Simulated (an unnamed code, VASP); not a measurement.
**One calculation of PtPb, two programs**

```
CELL_PARAMETERS angstrom
4.27815 0.00000 0.00000
-2.13907 3.70498 0.00000
0.00000 0.00000 5.49213
ATOMIC_POSITIONS crystal
Pt 0.33333 0.66667 0.25000
Pt 0.66667 0.33333 0.75000
Pb 0.00000 0.00000 0.00000
Pb 0.00000 0.00000 0.50000
```

Change from the starting cell: volume scaled by 1.02.

Alike in both runs: task single point; functional LDA; k mesh 10 × 10 × 7; occupations fermi-dirac, width 0.05 eV; no spin polarisation.

|  | VASP | unnamed code |
| --- | --- | --- |
| version | VASP 6.6.1 | unnamed code |
| potentials or method | VASP PAW LDA potentials, release 64 (Pt, Pb_d), cutoff 520 eV | all-electron LAPW, scalar-relativistic |

|  | VASP | unnamed code | unnamed code less VASP |
| --- | --- | --- | --- |
| pressure (GPa) | 4.3 | 4.0 | -0.28 |
| traceless stress, the component that is largest in VASP (GPa) | 16.77 | 16.80 | +0.028 |

LDA's correlation is that of Perdew and Zunger in VASP and of Perdew and Wang (1992) in the unnamed code. The unnamed code ran all-electron here, and VASP with PAW potentials.

Neither program's run includes spin-orbit coupling.

Cost of the runs:

|  | VASP | unnamed code |
| --- | --- | --- |
| wall time | not given | 201 s |
| run on | 1 core | 1 thread |
| processor | Intel Xeon Platinum 8259CL (Skylake/Cascade Lake) | Arm Neoverse V1 |
| launch command | `mpirun -np 1 vasp_std > vasp.out` | `dft run input.yaml --threads 1 --pin off --max-ram 4096MiB --backend cpu --events-out ev --progress --plain --runs-dir out` |

Each run was timed once on a shared host, so it is rough. A time includes anything else that the run computed. The unnamed code was a development build. These times show the scale of the cost.
